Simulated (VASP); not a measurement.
A run of VASP 6.6.1 is set up as follows.

Contents of INCAR:

```
PREC     = Accurate       # precision mode
ENCUT    = 400            # plane-wave cutoff, eV
EDIFF    = 1E-6           # SCF threshold, eV
ISMEAR   = -1             # smearing method
SIGMA    = 0.15           # smearing width, eV
LREAL    = F              # projectors in reciprocal space
LASPH    = T              # aspherical terms in the spheres
NELM     = 120            # most SCF steps
ALGO     = Normal         # electronic algorithm
ISIF     = 2              # what is computed and relaxed
LWAVE    = F              # write WAVECAR
LCHARG   = F              # write CHGCAR
GGA      = PE             # functional
NBANDS   = 38             # bands
GGA_COMPAT= F            
NELMDL   = -8
```

File KPOINTS:

```
Automatic mesh
0
Gamma
  2 2 1
```

File POSCAR:

```
Al6Cl
1.0
    5.7275650000      0.0000000000      0.0000000000
    2.8637820000      4.9602170000      0.0000000000
    0.0000000000      0.0000000000     18.6765370000
Al Cl
12 2
Direct
    0.1666684945      0.1666660955      0.0535431167
    0.6666715499      0.1666660955      0.0535431167
    0.1666709227      0.6666643818      0.0535431167
    0.6666739781      0.6666643818      0.0535431167
    0.0152174545      0.2027532263      0.2541156318
    0.4450483948      0.3788543929      0.2530501238
   -0.2385117542      1.4340098427      0.4261925002
    0.5401929132      0.8072227485      0.2681278655
    0.1417418788      0.0085076923      0.7111757388
    0.1318844063      0.1617872766      0.5791973105
   -0.3441374532      0.7790989789      0.5307889787
    0.2394898128      0.5532217643      0.5171087124
    1.1219146227     -0.3996599342      0.6668152667
    1.1180434463      0.1937415238      0.8160345786
```

Potentials or basis: VASP PAW PBE potentials, release 64 (Al, Cl).

Command:

```console
$ cat potpaw_PBE.64/Al/POTCAR potpaw_PBE.64/Cl/POTCAR > POTCAR
$ mpirun -np 1 vasp_std > vasp.out
```

Predict the band gap on the k mesh.

zero (bands 25 and 26 overlap by 0.85 eV).

What does it give for the largest force?

1.148 eV/Å.

Forces in eV/Å, atoms in the order of the input:
```
Al  -0.020 -0.025  0.348
Al   0.015  0.060  0.325
Al   0.067 -0.017  0.248
Al  -0.060 -0.019  0.297
Al  -0.103  0.410 -0.014
Al  -0.043 -0.313 -0.067
Al  -0.035 -0.227  0.061
Al   0.174 -0.107 -0.206
Al  -0.035 -0.021 -0.001
Al  -0.019  0.130 -1.141
Al  -0.130  0.020  0.159
Al   0.102  0.165 -0.012
Cl   0.409  0.552  0.500
Cl  -0.322 -0.608 -0.496
```

Caveat: the k points lie up to 0.63 Å⁻¹ apart, too coarse for converged energies and pressures of a metal.

Cost: the PBE single point behind this (14 atoms in its input) took 1.7 min of wall time on one MPI rank of Intel Xeon 8481C. The host was shared with other jobs.
